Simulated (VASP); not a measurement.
# HfB3N (Pm-3m) in VASP: further runs

Runs on HfB3N. Level: PBE. Tasks: relaxation of cell and atoms, single point.

Everything below comes from runs of VASP 6.6.1. Logs are shortened: lines on timing, memory, paths and dates and some standing lists are left out, and cuts for length are marked.

### 1 The cell of the first run

The structure is cubic, space group Pm-3m (No. 221). The conventional cell has a = 3.805 Å, b = 3.805 Å, c = 3.805 Å, α = 90.00°, β = 90.00°, γ = 90.00°. Hf (site symmetry m-3m) has 6 B at 1.90 Å within 2.5 Å. Within 2.5 Å of B (site symmetry 4/mmm) lie 2 Hf at 1.90 Å. N (site symmetry m-3m) has 12 B at 2.69 Å and 8 Hf at 3.30 Å within 3.5 Å.

The cell was generated, and may not be a known phase.

### 2 Relaxation of cell and atoms, PBE

INCAR

```
PREC = Accurate ; ENCUT = 600
EDIFF = 1E-7 ; ISMEAR = 0
SIGMA = 0.1 ; LREAL = False
LASPH = True ; NELM = 120
ALGO = Normal ; ISIF = 3
LWAVE = False ; LCHARG = False
GGA = PE ; IBRION = 2
NSW = 90 ; EDIFFG = -0.04
GGA_COMPAT = False ; NELMIN = 4
```

KPOINTS

```
regular mesh
0
Gamma
  4 4 4
```

POSCAR

```
HfB3N
1.0
    3.8048825300      0.0000000000      0.0000000000
    0.0000000000      3.8048825300      0.0000000000
    0.0000000000      0.0000000000      3.8048825300
Hf B N
1 3 1
Direct
    0.5000000000      0.5000000000      0.5000000000
    0.5000000000      0.0000000000      0.5000000000
    0.0000000000      0.5000000000      0.5000000000
    0.5000000000      0.5000000000      0.0000000000
    0.0000000000      0.0000000000      0.0000000000
```

Potentials or basis: VASP PAW PBE potentials, release 64 (Hf_pv, B, N).

On the command line:

```console
> cat potpaw_PBE.64/Hf_pv/POTCAR potpaw_PBE.64/B/POTCAR potpaw_PBE.64/N/POTCAR > POTCAR
> mpirun -np 1 vasp_std > vasp.out
```

OUTCAR:

```text
PREC = Accurate
   ENCUT = 600
   EDIFF = 1E-7
   ISMEAR = 0
   LREAL = False
   LASPH = True
   NELM = 120
   ISIF = 3
   GGA = PE
   IBRION = 2
   NSW = 90
   EDIFFG = -0.04
   NELMIN = 4

 ion  position               nearest neighbor table
   1  0.500  0.500  0.500-   2 1.90   3 1.90   4 1.90   4 1.90   2 1.90   3 1.90
   2  0.500  0.000  0.500-   1 1.90   1 1.90
   3  0.000  0.500  0.500-   1 1.90   1 1.90
   4  0.500  0.500  0.000-   1 1.90   1 1.90
   5  0.000  0.000  0.000-

  LATTYP: Found a simple cubic cell.
 ALAT       =     3.8048825300

  Lattice vectors:

 A1 = (   3.8048825300,   0.0000000000,   0.0000000000)
 A2 = (   0.0000000000,   3.8048825300,   0.0000000000)
 A3 = (   0.0000000000,   0.0000000000,   3.8048825300)

Analysis of symmetry for initial positions (statically):
=====================================================================
 Subroutine PRICEL returns:
 Original cell was already a primitive cell.

 Routine SETGRP: Setting up the symmetry group for a
 simple cubic supercell.

 Subroutine GETGRP returns: Found 48 space group operations
 (whereof 48 operations were pure point group operations)
 out of a pool of 48 trial point group operations.

The static configuration has the point symmetry O_h .

Analysis of symmetry for dynamics (positions and initial velocities):
=====================================================================
 Subroutine PRICEL returns:
 Original cell was already a primitive cell.

 Routine SETGRP: Setting up the symmetry group for a
 simple cubic supercell.

 Subroutine GETGRP returns: Found 48 space group operations
 (whereof 48 operations were pure point group operations)
 out of a pool of 48 trial point group operations.

The dynamic configuration has the point symmetry O_h .

 Subroutine INISYM returns: Found 48 space group operations
 (whereof 48 operations are pure point group operations),
 and found     1 'primitive' translations

----------------------------------------------------------------------------------------

                                     Primitive cell

  volume of cell :      55.0838

  direct lattice vectors                    reciprocal lattice vectors
     3.804882530  0.000000000  0.000000000     0.262820203  0.000000000  0.000000000
     0.000000000  3.804882530  0.000000000     0.000000000  0.262820203  0.000000000
     0.000000000  0.000000000  3.804882530     0.000000000  0.000000000  0.262820203

  length of vectors
     3.804882530  3.804882530  3.804882530     0.262820203  0.262820203  0.262820203

  position of ions in fractional coordinates (direct lattice)
     0.500000000  0.500000000  0.500000000
     0.500000000  0.000000000  0.500000000
     0.000000000  0.500000000  0.500000000
     0.500000000  0.500000000  0.000000000
     0.000000000  0.000000000  0.000000000

  ion indices of the primitive-cell ions
   primitive index   ion index
                 1           1
                 2           2
                 3           3
                 4           4
                 5           5

----------------------------------------------------------------------------------------

 KPOINTS: regular mesh

Automatic generation of k-mesh.
 Grid dimensions read from file:
 generate k-points for:    4    4    4

 Generating k-lattice:

  Cartesian coordinates                     Fractional coordinates (reciprocal lattice)
     0.065705051  0.000000000  0.000000000     0.250000000  0.000000000  0.000000000
     0.000000000  0.065705051  0.000000000     0.000000000  0.250000000  0.000000000
     0.000000000  0.000000000  0.065705051     0.000000000  0.000000000  0.250000000

  Length of vectors
     0.065705051  0.065705051  0.065705051

  Shift w.r.t. Gamma in fractional coordinates (k-lattice)
     0.000000000  0.000000000  0.000000000

 Subroutine IBZKPT returns following result:
 ===========================================

 Found     10 irreducible k-points:

 Following reciprocal coordinates:
            Coordinates               Weight
  0.000000  0.000000  0.000000      1.000000
  0.250000  0.000000  0.000000      6.000000
  0.500000  0.000000  0.000000      3.000000
  0.250000  0.250000  0.000000     12.000000
  0.500000  0.250000  0.000000     12.000000
  0.500000  0.500000  0.000000      3.000000
  0.250000  0.250000  0.250000      8.000000
  0.500000  0.250000  0.250000     12.000000
  0.500000  0.500000  0.250000      6.000000
  0.500000  0.500000  0.500000      1.000000
   k-points           NKPTS =     10   k-points in BZ     NKDIM =     10   number of bands    NBANDS=     16
   number of dos      NEDOS =    301   number of ions     NIONS =      5
   total plane-waves  NPLWV =  27000
   dimension x,y,z NGX =    30 NGY =   30 NGZ =   30
   dimension x,y,z NGXF=    60 NGYF=   60 NGZF=   60
   ions per type =               1   3   1
   NGX,Y,Z   is equivalent  to a cutoff of  13.11, 13.11, 13.11 a.u.
   NGXF,Y,Z  is equivalent  to a cutoff of  26.22, 26.22, 26.22 a.u.
 SYSTEM =  unknown system
   PREC   = accura    normal or accurate (medium, high low for compatibility)
   ISTART =      0    job   : 0-new  1-cont  2-samecut
   ICHARG =      2    charge: 1-file 2-atom 10-const
   ISPIN  =      1    spin polarized calculation?
   LNONCOLLINEAR =      F non collinear calculations
   LSORBIT =      F    spin-orbit coupling
   LASPH  =      T    aspherical Exc in radial PAW
   ENCUT  =  600.0 eV  44.10 Ry    6.64 a.u.   7.60  7.60  7.60*2*pi/ulx,y,z
   NELM   =    120;   NELMIN=  4; NELMDL= -5     # of ELM steps
   EDIFF  = 0.1E-06   stopping-criterion for ELM
   LREAL  =      F    real-space projection
   EDIFFG = -.4E-01   stopping-criterion for IOM
   NSW    =     90    number of steps for IOM
   IBRION =      2    ionic relax: 0-MD 1-quasi-New 2-CG
   NFREE  =      1    steps in history (QN), initial steepest desc. (CG)
   ISIF   =      3    stress and relaxation
   ISYM   =      2    0-nonsym 1-usesym 2-fastsym
   POTIM  = 0.5000    time-step for ionic-motion
   TEBEG  =    0.0;   TEEND  =   0.0 temperature during run
   PSTRESS=    0.0 pullay stress
   NELECT =      24.0000    total number of electrons
   NUPDOWN=      -1.0000    fix difference up-down
   EMIN   =  10.00;   EMAX   =-10.00  energy-range for DOS
   EFERMI =   0.00;   METHOD = LEGACY
   ISMEAR =     0;   SIGMA  =   0.10  broadening in eV -4-tet -1-fermi 0-gaus
   EFERMI_NEDOS =   21; number of points for ismear=-14 and -15
   IALGO  =     38    algorithm
   IMIX   =      4    mixing-type and parameters
     AMIX     =   0.40;   BMIX     =  1.00
     AMIX_MAG =   1.60;   BMIX_MAG =  1.00
  volume/ion in A,a.u.               =      11.02        74.34
  Fermi-wavevector in a.u.,A,eV,Ry     =   1.241092  2.345324 20.957183  1.540309
  Thomas-Fermi vector in A             =   2.375505
   LORBIT       =      0    0 simple, 1 ext, 2 COOP (PROOUT), +10 PAW based schemes
   GGA     = PE    functional components
   LHFCALC =     F    Hartree Fock is set to
   AEXX    =    0.0000 exact exchange contribution
   IVDW    =     0    specifies the selected vdW correction
   LEPSILON=     F    determine dielectric tensor
   LRPA    =     F    only Hartree local field effects (RPA)
 conjugate gradient relaxation of ions
 non-spin polarized calculation
 Gauss-broadening in eV      SIGMA  =   0.10
  energy-cutoff  :      600.00
  volume of cell :       55.08
 maximum number of plane-waves:      1856
   NGX = 15   NGY = 15   NGZ = 15

--------------------------------------- Ionic step        1  -------------------------------------------

 number of electron      24.0000002 magnetization

 Free energy of the ion-electron system (eV)
  ---------------------------------------------------
  ext. energy  EPLUGINS =         0.00000000
  ---------------------------------------------------
  free energy    TOTEN  =       -18.99003534 eV

  energy without entropy =      -18.96174451  energy(sigma->0) =      -18.97588992

 E-fermi :   3.8231     XC(G=0): -11.2254

 val. band max:        3.8205864154   @ k =   0.5000   0.2500   0.0000
 cond. band min:       4.1400596805   @ k =   0.5000   0.5000   0.0000
 fundamental gap:      0.3194732651
 Fermi energy:         3.8230846061

 k-point     1 :       0.0000    0.0000    0.0000
  band No.  band energies     occupation
      1     -25.2470      2.00000
      2     -25.2470      2.00000
      3     -25.2470      2.00000
      4      -9.9164      2.00000
      5      -3.8593      2.00000
      6      -2.0732      2.00000
[... 8 lines left out ...]
     15       6.4088      0.00000
     16       6.4088      0.00000
[... 269 lines left out ...]
 POSITION                                       TOTAL-FORCE (eV/Angst)
 -----------------------------------------------------------------------------------
      2.24256      2.24256      2.24256         0.000000      0.000000      0.000000
      2.24256      0.00000      2.24256        -0.000000     -0.000000      0.000000
      0.00000      2.24256      2.24256        -0.000000     -0.000000      0.000000
      2.24256      2.24256     -0.00000        -0.000000     -0.000000      0.000000
      0.00000      0.00000      0.00000        -0.000000      0.000000      0.000000
 -----------------------------------------------------------------------------------
    total drift:                                0.000000      0.000000     -0.000000

  FREE ENERGIE OF THE ION-ELECTRON SYSTEM (eV)
  ---------------------------------------------------
  free  energy   TOTEN  =       -22.8797695928 eV

  energy  without entropy=      -22.8517363258  energy(sigma->0) =      -22.86575296

--------------------------------------- Ionic step        4  -------------------------------------------

 number of electron      23.9999993 magnetization

 Free energy of the ion-electron system (eV)
  ---------------------------------------------------
  ext. energy  EPLUGINS =         0.00000000
  ---------------------------------------------------
  free energy    TOTEN  =       -22.88153609 eV

  energy without entropy =      -22.85452310  energy(sigma->0) =      -22.86802959

 E-fermi :   0.5231     XC(G=0):  -9.1517

 val. band max:        0.4894956848   @ k =   0.5000   0.2500   0.0000
 cond. band min:       0.6110222017   @ k =   0.2500   0.0000   0.0000
 fundamental gap:      0.1215265169
 Fermi energy:         0.5230659352

 k-point     1 :       0.0000    0.0000    0.0000
  band No.  band energies     occupation
      1     -28.7230      2.00000
      2     -28.7230      2.00000
      3     -28.7230      2.00000
      4     -11.5259      2.00000
      5      -6.8229      2.00000
      6      -4.4610      2.00000
[... 8 lines left out ...]
     15       3.2363      0.00000
     16       3.2363      0.00000
[... 191 lines left out ...]
 POSITION                                       TOTAL-FORCE (eV/Angst)
 -----------------------------------------------------------------------------------
      2.23482      2.23482      2.23482         0.000000      0.000000      0.000000
      2.23482      0.00000      2.23482        -0.000000     -0.000000      0.000000
      0.00000      2.23482      2.23482        -0.000000     -0.000000      0.000000
      2.23482      2.23482     -0.00000        -0.000000     -0.000000      0.000000
      0.00000      0.00000      0.00000        -0.000000     -0.000000      0.000000
 -----------------------------------------------------------------------------------
    total drift:                                0.000000      0.000000     -0.000000

  FREE ENERGIE OF THE ION-ELECTRON SYSTEM (eV)
  ---------------------------------------------------
  free  energy   TOTEN  =       -22.8815360876 eV

  energy  without entropy=      -22.8545231012  energy(sigma->0) =      -22.86802959

 reached required accuracy - stopping structural energy minimisation
```

It took 56 s on 1 thread of Intel Xeon (Emerald Rapids), shared host; peak memory 0.18 GiB.

What came out:

```
Free energy                           : -22.8815 eV
Relaxed volume                        : 17.86 Å³/atom
Relaxed cell                          : a = 4.470 Å, b = 4.470 Å, c = 4.470 Å, α = 90.00°, β = 90.00°, γ = 90.00°
Space group after relaxing (to 0.1 Å) : Pm-3m (No. 221)
Energy gained by relaxing             : 778.3 meV/atom
Ionic steps                           : 4
Pressure after relaxing               : 0.0 GPa
Band gap on the k mesh                : zero (bands 12 and 13 overlap by 2.66 eV)
```

The path:
```tsv
step	energy change (eV)	largest force (eV/Å)	pressure (GPa)	volume (Å³)
1	0.0000	0.0000	49.62	55.08
2	-3.8815	0.0000	1.47	87.01
3	-3.8897	0.0000	-0.57	90.22
4	-3.8915	0.0000	-0.03	89.29
```

Final structure:
```
Hf B N
1.0
     4.46964    0.00000    0.00000
     0.00000    4.46964    0.00000
     0.00000    0.00000    4.46964
Hf B N
1 3 1
Cartesian
  2.2348 2.2348 2.2348
  2.2348 0.0000 2.2348
  0.0000 2.2348 2.2348
  2.2348 2.2348 0.0000
  0.0000 0.0000 0.0000
```

Caveat: the k points lie up to 0.35 Å⁻¹ apart in the final cell, too coarse for converged energies and pressures of a metal; the volume moved by over 15 % at a fixed basis, so the end points are rough; spin-orbit coupling is left out, which moves the levels of the heavy elements.

### 3 Single point, PBE

This run uses another cell than the first one, of 17.73 Å³/atom.

INCAR

```
ALGO     = Normal         # electronic algorithm
EDIFF    = 1E-6           # SCF threshold, eV
ENCUT    = 600            # plane-wave cutoff, eV
GGA      = PE             # functional
GGA_COMPAT= F            
ISIF     = 2              # what is computed and relaxed
ISMEAR   = 0              # smearing method
LASPH    = T              # aspherical terms in the spheres
LCHARG   = F              # write CHGCAR
LREAL    = F              # projectors in reciprocal space
LWAVE    = F              # write WAVECAR
NBANDS   = 20             # bands
NELM     = 120            # most SCF steps
PREC     = Accurate       # precision mode
SIGMA    = 0.1            # smearing width, eV
```

KPOINTS

```
k-points
0
Gamma
  4 4 4
```

POSCAR, as its differences from that of step 2:

```diff
@@ -2,5 +2,5 @@
 1.0
-    3.8048825300      0.0000000000      0.0000000000
-    0.0000000000      3.8048825300      0.0000000000
-    0.0000000000      0.0000000000      3.8048825300
+    4.4590324652      0.0000000000      0.0000000000
+    0.0000000000      4.4590324652      0.0000000000
+    0.0000000000      0.0000000000      4.4590324652
 Hf B N
```

Potentials or basis: VASP PAW PBE potentials, release 64 (Hf_pv, B, N).

On the command line:

```console
> cat potpaw_PBE.64/Hf_pv/POTCAR potpaw_PBE.64/B/POTCAR potpaw_PBE.64/N/POTCAR > POTCAR
> mpirun -np 1 vasp_std > vasp.out
```

Wall time 34 s (1 thread of Intel Xeon 8481C, shared host); peak memory 0.22 GiB.

The run converged. Its results:

* Free energy: -22.9063 eV
* Pressure: 0.6 GPa
* Band gap on the k mesh: zero (bands 12 and 13 overlap by 2.69 eV)

Levels at points of the mesh, in eV from the Fermi level:
| k point | band 10 | band 11 | band 12 | band 13 | band 14 | band 15 |
| --- | --- | --- | --- | --- | --- | --- |
| (0.00, 0.00, 0.00) | -1.41 | 1.12 | 1.12 | 1.12 | 2.72 | 2.72 |
| (0.50, 0.00, 0.00) | -1.25 | -0.21 | 0.62 | 0.62 | 0.86 | 0.86 |
| (0.50, 0.50, 0.00) | -1.60 | -0.51 | -0.43 | -0.43 | -0.09 | -0.09 |
| (0.50, 0.50, 0.50) | -2.84 | -2.84 | -1.57 | -1.57 | 0.74 | 0.74 |

Caveat: spin-orbit coupling is left out, which moves the levels of the heavy elements.

The gap in the log of VASP goes by the Fermi energy; the results here count the filled bands.